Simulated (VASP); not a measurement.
## BeS: single point with HSE06

The system is BeS.

```
S Be
1.0
     0.00000    2.42500    2.42500
     2.42500    0.00000    2.42500
     2.42500    2.42500    0.00000
S Be
1 1
Direct
  0.75000 0.75000 0.75000
  0.00000 0.00000 0.00000
```

```
Program                            : VASP 6.6.1
Task                               : single point
Functional                         : HSE06
Potentials or basis                : VASP PAW PBE potentials, release 64 (S, Be)
Cutoff                             : 520 eV
k mesh                             : 5 × 5 × 5
Occupations                        : fermi-dirac, width 0.05 eV
Spin                               : no spin polarisation
Dipole correction                  : no
Grid for exact exchange (PRECFOCK) : Normal
Further INCAR settings             : ALGO = Normal; EDIFF = 1e-06; NBANDS = 11
Share of exact exchange            : 0.25
Screening parameter                : 0.2079 1/Å
```

```json
{
  "Pressure": "0.2 GPa",
  "Band gap on the k mesh": "4.37 eV (least direct gap 6.87 eV)"
}
```

Levels at points of the mesh, in eV from the valence-band top:
| k point | band 2 | band 3 | band 4 | band 5 | band 6 | band 7 |
| --- | --- | --- | --- | --- | --- | --- |
| (0.00, 0.00, 0.00) | 0.00 | 0.00 | 0.00 | 6.87 | 6.87 | 6.87 |

It took 2 min on 1 thread of AMD EPYC 7R13 Processor (Zen 3), on a shared host, peak memory 0.22 GiB.

Caveat: the k points lie up to 0.45 Å⁻¹ apart; the PAW data sets were made with another functional, which shifts forces and pressure a little; an odd mesh through Γ misses points on the zone boundary, where band edges can lie.
